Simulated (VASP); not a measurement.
Here is a VASP 6.6.1 calculation.

The input INCAR:

```
SYSTEM = EuS
PREC = Accurate ; ENCUT = 600
EDIFF = 1E-6 ; ISMEAR = -1
SIGMA = 0.05 ; LREAL = .FALSE.
LASPH = .TRUE. ; NELM = 200
ALGO = Normal ; ISIF = 2
LWAVE = .FALSE. ; LCHARG = .FALSE.
ISPIN = 2 ; MAGMOM = 7 -7 0 0
LORBIT = 11 ; LMAXMIX = 6
GGA = PE ; ISYM = 0
NBANDS = 35 ; GGA_COMPAT = .FALSE.
```

Contents of KPOINTS:

```
Automatic mesh
0
G
  4 6 5
  0 0 0
```

The input POSCAR:

```
EuS
1.0
   -2.9785000000     -5.9570000000     -2.9785000000
   -2.9785000000      0.0000000000     -2.9785000000
    2.9785000000      0.0000000000     -2.9785000000
Eu S
2 2
Direct
    0.0000000000      0.0000000000      0.0000000000
    0.5000000000      0.0000000000      0.5000000000
    0.0000000000      0.5000000000      0.5000000000
    0.5000000000      0.5000000000      0.0000000000
```

Potentials or basis: VASP PAW PBE potentials, release 64 (Eu, S).

Command:

```bash
$ cat potpaw_PBE.64/Eu/POTCAR potpaw_PBE.64/S/POTCAR > POTCAR
$ mpirun -np 1 vasp_std > vasp.out
```

(1) Predict the site moments.

(2) Predict the pressure.

Results:

(1) Eu +6.55, -6.55; S -0.03, +0.03 μB.

(2) -2.7 GPa.

Caveat: the antiferromagnetic order is the one typed at the start, and another may lie lower.

Run time: the PBE single point behind this (4 atoms in its input) needed 35 min (wall time) on one MPI rank of virtual AMD Turin. The host was shared, so the time is rough.
